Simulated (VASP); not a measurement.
Input of a VASP 6.6.1 run:

Contents of INCAR:

```
  PREC = Accurate
  ENCUT = 520
  EDIFF = 1E-6
  ISMEAR = 0
  SIGMA = 0.1
  LREAL = F
  LASPH = T
  NELM = 100
  ALGO = Normal
  ISIF = 2
  LWAVE = F
  LCHARG = F
  GGA = PS
  NBANDS = 26
```

The input KPOINTS:

```
Automatic mesh
0
Gamma
  10 10 8
```

The input POSCAR:

```
CoSi2
1.0
    2.5765663423      2.5765663423      0.0000000000
   -2.5765663423      2.5765663423      0.0000000000
    0.0000000000      0.0000000000      5.5232261217
Co Si
2 4
Direct
    0.0000000000      0.0000000000      0.0000000000
    0.5000000000      0.5000000000      0.5000000000
    0.0000000000      0.5000000000      0.7500000000
    0.5000000000      0.0000000000      0.7500000000
    0.5000000000      0.0000000000      0.2500000000
    0.0000000000      0.5000000000      0.2500000000
```

Potentials or basis: VASP PAW PBE potentials, release 64 (Co, Si).

Launch:

```sh
$ cat potpaw_PBE.64/Co/POTCAR potpaw_PBE.64/Si/POTCAR > POTCAR
$ mpirun -np 1 vasp_std > vasp.out
```

(1) Estimate the pressure.

(2) What does it give for the band gap on the k mesh?

## Answers

(1) 4.9 GPa.

(2) zero (bands 17 and 18 overlap by 3.54 eV).

Caveat: the cell differs from its parent crystal (biaxial strain in the a-b plane: -3.0 %, then relaxed in part); the cell stands under pressure; the PAW data sets were made with another functional, which shifts forces and pressure a little; the run has no spin polarisation.

Timing: the PBEsol single point behind this (6 atoms in its input) needed 3 min of wall time on one MPI rank of Intel Xeon Platinum 8488C (Sapphire Rapids). The host was shared with other jobs, which can slow a run.
